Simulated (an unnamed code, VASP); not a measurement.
## One calculation of CaO, two programs

INCAR

```
ALGO     = Normal         # electronic algorithm
EDIFF    = 1E-7           # SCF threshold, eV
ENCUT    = 520            # plane-wave cutoff, eV
GGA      = CA             # functional
ISIF     = 2              # what is computed and relaxed
ISMEAR   = 0              # smearing method
LASPH    = True           # aspherical terms in the spheres
LCHARG   = False          # write CHGCAR
LREAL    = False          # projectors in reciprocal space
LWAVE    = False          # write WAVECAR
NBANDS   = 24             # bands
NELM     = 80             # most SCF steps
PREC     = Accurate       # precision mode
SIGMA    = 0.01           # smearing width, eV
```

File KPOINTS:

```
k-points
0
Gamma
  12 12 6
```

Contents of POSCAR:

```
CaO
1.0
    3.9810268624      0.0000000000      0.0000000000
   -1.9905134312      3.4476703960      0.0000000000
    0.0000000000      0.0000000000      4.7701156015
Ca O
2 2
Direct
    0.3333333333      0.6666666667      0.2500000000
    0.6666666667      0.3333333333      0.7500000000
    0.6666666667      0.3333333333      0.2500000000
    0.3333333333      0.6666666667      0.7500000000
```

Input for the unnamed code:

```yaml
crystal:
  lattice:
    - [3.9810268624, 0.0, 0.0]
    - [-1.9905134312, 3.447670396, 0.0]
    - [0.0, 0.0, 4.7701156015]
  atoms:
    - { symbol: Ca, position: [0.3333333333, 0.6666666667, 0.25] }
    - { symbol: Ca, position: [0.6666666667, 0.3333333333, 0.75] }
    - { symbol: O, position: [0.6666666667, 0.3333333333, 0.25] }
    - { symbol: O, position: [0.3333333333, 0.6666666667, 0.75] }
kpoints:
  mp_grid: { grid: [12, 12, 6] }
  band_path:
    path:
      - [0.0, 0.0, 0.0]
      - [0.5, 0.0, 0.0]
      - [0.3333333333, 0.3333333333, 0.0]
      - [0.0, 0.0, 0.5]
      - [0.5, 0.0, 0.5]
      - [0.3333333333, 0.3333333333, 0.5]
    npoints: 1
hamiltonian:
  xc: lda
scf:
  occupations: { method: fixed }
  n_extra_bands: 5
output:
  forces: true
  stress: true
  eigenvalues: true
```

Alike in both runs: task single point; functional LDA; k mesh 12 × 12 × 6; no spin polarisation.

|  | VASP | unnamed code |
| --- | --- | --- |
| version | VASP 6.6.1 | unnamed code |
| potentials or method | VASP PAW LDA potentials, release 64 (Ca_sv, O) | plane waves, PAW |
| plane-wave cutoff (eV) | 520 | 420 |
| occupations | gaussian, width 0.01 eV | fixed |
| valence electrons in the cell | 32 | 32 |

VASP gave:

```
gap on the k mesh at the Fermi level (eV)                     : 3.03
pressure (GPa)                                                : -4.4
traceless stress, the component that is largest in VASP (GPa) : -0.41
```

What did the unnamed code give for the same quantities?

gap on the k mesh at the Fermi level (eV): 3.03; pressure (GPa): -5.1; traceless stress, the component that is largest in VASP (GPa): -0.44.

LDA's correlation is that of Perdew and Zunger in VASP and of Perdew and Wang (1992) in the unnamed code.

How long it took:

|  | unnamed code | VASP |
| --- | --- | --- |
| wall time | 6.5 s | not given |
| run on | 2 threads | 1 core |
| processor | Intel Xeon at 2.5 GHz (Skylake/Cascade Lake) | Intel Xeon 8259CL |
| launch command | `dft run input.yaml --threads 2 --pin off --max-ram 2211MiB --backend cpu --events-out ev --progress --plain --runs-dir out` | `mpirun -np 1 vasp_std > vasp.out` |

Each run was timed once on a host shared with other jobs, which can slow it. A run may also have computed things that aren't shown. The unnamed code was a development build.
